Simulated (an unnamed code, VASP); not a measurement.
**Two plane-wave programs on SiS2**

Contents of INCAR:

```
SYSTEM = SiS2
PREC = Accurate
ENCUT = 500
EDIFF = 1E-6
ISMEAR = 0
SIGMA = 0.05
LREAL = .FALSE.
LASPH = .TRUE.
NELM = 120
ALGO = Normal
ISIF = 2
LWAVE = .FALSE.
LCHARG = .FALSE.
GGA = PE
IVDW = 12
NBANDS = 15
GGA_COMPAT = .FALSE.
```

Contents of KPOINTS:

```
Automatic mesh
0
G
  6 6 6
  0 0 0
```

Contents of POSCAR:

```
SiS2
1.0
    0.0000000000      2.8698417478      2.8698417478
    2.8698417478      0.0000000000      2.8698417478
    2.8698417478      2.8698417478      0.0000000000
Si S
1 2
Direct
    0.0000000000      0.0000000000      0.0000000000
    0.2500000000      0.2500000000      0.2500000000
    0.7500000000      0.7500000000      0.7500000000
```

Input for the unnamed code:

```yaml
crystal:
  lattice:
    - [0.0, 2.8698417478, 2.8698417478]
    - [2.8698417478, 0.0, 2.8698417478]
    - [2.8698417478, 2.8698417478, 0.0]
  atoms:
    - { symbol: Si, position: [0.0, 0.0, 0.0] }
    - { symbol: S, position: [0.25, 0.25, 0.25] }
    - { symbol: S, position: [0.75, 0.75, 0.75] }
basis:
  ecutwfc: 420
kpoints:
  mp_grid: { grid: [6, 6, 6] }
hamiltonian:
  xc: pbe
  dispersion: d3bj
scf:
  occupations: { method: gaussian, width: 0.05 }
output:
  forces: true
  stress: true
  eigenvalues: true
```

Alike in both runs: task single point; functional PBE; dispersion D3(BJ); k mesh 6 × 6 × 6; occupations gaussian, width 0.05 eV; no spin polarisation.

|  | VASP | unnamed code |
| --- | --- | --- |
| version | VASP 6.6.1 | unnamed code |
| potentials or method | VASP PAW PBE potentials, release 64 (Si, S), cutoff 500 eV | scalar-relativistic, plane waves, PAW |
| valence electrons in the cell | 16 | 16 |

```csv
,VASP,unnamed code,unnamed code less VASP
gap on the k mesh at the Fermi level (eV),none,none,-
pressure (GPa),2.9,3.0,+0.12
```

A gap of «none» marks a metal or a gap that the smearing closes.

Run times:

|  | unnamed code | VASP |
| --- | --- | --- |
| wall time | 1.1 s | not given |
| run on | 1 thread | 1 core |
| processor | Intel Xeon Platinum 8259CL (Skylake/Cascade Lake) | Intel Xeon 6975P-C (Granite Rapids) |
| launch command | `dft run input.yaml --threads 1 --pin off --max-ram 2560MiB --backend cpu --events-out ev --progress --plain --runs-dir out` | `mpirun -np 1 vasp_std > vasp.out` |

Each time is that of a single run on a host shared with other jobs, which can slow it. A time includes anything else that the run computed. The unnamed code was a development build.
